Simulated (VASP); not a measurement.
Ca: single point with PBEsol

Ca:

```
Ca
1.0
     0.00000    2.79000    2.79000
     2.79000    0.00000    2.79000
     2.79000    2.79000    0.00000
Ca
1
Direct
  0.00000 0.00000 0.00000
```

```json
{
 "Program": "VASP 6.6.1",
 "Task": "single point",
 "Functional": "PBEsol",
 "Potentials or basis": "VASP PAW PBE potentials, release 64 (Ca_sv)",
 "Cutoff": "500 eV",
 "k mesh": "10 × 10 × 10",
 "Occupations": "gaussian, width 0.05 eV",
 "Spin": "no spin polarisation"
}
```

```json
{
 "Pressure": "-1.1 GPa",
 "Band gap on the k mesh": "zero (bands 5 and 6 overlap by 0.30 eV)"
}
```

Levels at points of the mesh, in eV from the Fermi level:
| k point | band 2 | band 3 | band 4 | band 5 | band 6 | band 7 | band 8 | band 9 |
| --- | --- | --- | --- | --- | --- | --- | --- | --- |
| (0.00, 0.00, 0.00) | -22.94 | -22.94 | -22.94 | -4.01 | 2.26 | 2.26 | 2.26 | 3.30 |
| (0.50, 0.00, 0.00) | -23.07 | -22.96 | -22.96 | -1.02 | -0.20 | 2.15 | 2.15 | 3.96 |
| (0.50, 0.50, 0.00) | -23.06 | -22.99 | -22.99 | -0.46 | 0.55 | 0.89 | 3.96 | 4.14 |

Run time: 42 s on 1 thread of Intel(R) Xeon(R) Processor (Emerald Rapids), on a shared host, peak memory 0.17 GiB.

Caveat: the PAW data sets were made with another functional, which shifts forces and pressure a little.
